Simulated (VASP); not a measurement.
A run of VASP 6.6.1:

The input INCAR:

```
PREC = Accurate
ENCUT = 1000
EDIFF = 1E-8
ISMEAR = -1
SIGMA = 0.15
LREAL = False
LASPH = True
NELM = 300
ALGO = All
ISIF = 2
LWAVE = False
LCHARG = True
NBANDS = 24
IBRION = 8
NSW = 1
GGA_COMPAT = False
ISEARCH = 1
KPAR = 4
```

KPOINTS

```
Automatic mesh
0
Gamma
  12 12 12
```

POSCAR

```
LiGa
1.0
    0.0000000000      2.9374093299      2.9374093299
    2.9374093299      0.0000000000      2.9374093299
    2.9374093299      2.9374093299      0.0000000000
Li Ga
2 2
Direct
    0.0000000000      0.0000000000      0.0000000000
    0.2500000000      0.2500000000      0.2500000000
    0.5000000000      0.5000000000      0.5000000000
    0.7500000000      0.7500000000      0.7500000000
```

Potentials or basis: VASP PAW LDA potentials, release 64 (Li_sv, Ga_d).

The run is started by

```console
$ cat potpaw_LDA.64/Li_sv/POTCAR potpaw_LDA.64/Ga_d/POTCAR > POTCAR
$ mpirun -np 4 vasp_std > vasp.out
```

Hardware: 4 MPI ranks on Intel(R) Xeon(R) 6975P-C (Granite Rapids) (shared host).

**Question.** Estimate the wall time of this run.

**Answer.** Run time: 11 min on 4 MPI ranks on Intel(R) Xeon(R) 6975P-C (Granite Rapids), on a shared host, peak memory 1.9 GiB a rank. Counts: scf iterations 65, k points 72.
